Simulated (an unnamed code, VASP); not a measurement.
## Mo2W: VASP beside the unnamed code

File INCAR:

```
SYSTEM = Mo2W
PREC = Accurate
ENCUT = 600
EDIFF = 1E-6
ISMEAR = 0
SIGMA = 0.2
LREAL = .False.
LASPH = .True.
NELM = 60
ALGO = Fast
ISIF = 3
LWAVE = .False.
LCHARG = .False.
GGA = PE
IBRION = 2
NSW = 80
EDIFFG = -0.025
KPAR = 4
```

Contents of KPOINTS:

```
regular mesh
0
Gamma
  8 8 4
  0 0 0
```

File POSCAR:

```
Mo2W
1.0
   -3.1786313566     -0.0342072596      0.0479095448
    1.6783124884      1.6226596758     -4.6411590094
   -0.0684145191     -6.3099681689      0.0374036492
Mo W
4 2
Direct
    0.6731456022      0.3482300098      0.8356598612
    0.6554227121      0.3381868471      0.3344139785
    0.3285925197      0.6511757800      0.6553528261
    0.3674149485      0.6768596033      0.1838253856
    0.9957639204     -0.0030626162      0.4938262590
   -0.0203397029     -0.0113896241     -0.0030783104
```

Input for the unnamed code:

```yaml
crystal:
  lattice:
    - [-3.1786313566, -0.0342072596, 0.0479095448]
    - [1.6783124884, 1.6226596758, -4.6411590094]
    - [-0.0684145191, -6.3099681689, 0.0374036492]
  atoms:
    - { symbol: Mo, position: [0.6731456022, 0.3482300098, 0.8356598612] }
    - { symbol: Mo, position: [0.6554227121, 0.3381868471, 0.3344139785] }
    - { symbol: Mo, position: [0.3285925197, 0.65117578, 0.6553528261] }
    - { symbol: Mo, position: [0.3674149485, 0.6768596033, 0.1838253856] }
    - { symbol: W, position: [0.9957639204, -0.0030626162, 0.493826259] }
    - { symbol: W, position: [-0.0203397029, -0.0113896241, -0.0030783104] }
basis:
  ecutwfc: 420
kpoints:
  mp_grid: { grid: [8, 8, 4] }
hamiltonian:
  xc: pbe
scf:
  occupations: { method: gaussian, width: 0.2 }
  lower_state_search: "off"
output:
  forces: true
  stress: true
  eigenvalues: true
relax:
  adjacent_minimum: "off"
  f_tol: 0.025
  max_steps: 60
  cell: { stress_tol: 0.25 }
```

Change from the starting cell: cell x2, atoms moved at random (sigma 0.05 Å) and cell strained at random (1.5 %), then relaxed without symmetry.

Alike in both runs: task relaxation of cell and atoms; functional PBE; k mesh 8 × 8 × 4; occupations gaussian, width 0.2 eV; no spin polarisation.

|  | VASP | unnamed code |
| --- | --- | --- |
| version | VASP 6.6.1 | unnamed code |
| potentials or method | VASP PAW PBE potentials, release 64 (Mo_sv, W_sv) | scalar-relativistic, plane waves, PAW |
| plane-wave cutoff (eV) | 600 | 420 |
| valence electrons in the cell | 84 | 84 |

|  | VASP | unnamed code | unnamed code less VASP |
| --- | --- | --- | --- |
| gap on the k mesh at the Fermi level, each at its own relaxed structure (eV) | none | none | - |
| relaxed volume (Å³/atom) | 15.95 | 15.92 | -0.032 |
| relaxed length of the cell vector where the two differ most in proportion (Å) | 5.254 | 5.250 | -0.0047 |

A gap of «none» marks a metal or a gap that the smearing closes.

Neither program's run includes spin-orbit coupling.

Run times:

- unnamed code: 7.0 min of wall time on 1 thread of an Intel Xeon at 2.5 GHz (Skylake/Cascade Lake), started by `dft run input.yaml --threads 1 --pin off --max-ram 2560MiB --backend cpu --events-out ev --progress --plain --runs-dir out`.

Each time is that of a single run on a host shared with other jobs, which can slow it. The unnamed code's time covers its whole relaxation, of 5 steps. The unnamed code was a development build. These times show the scale of the cost.
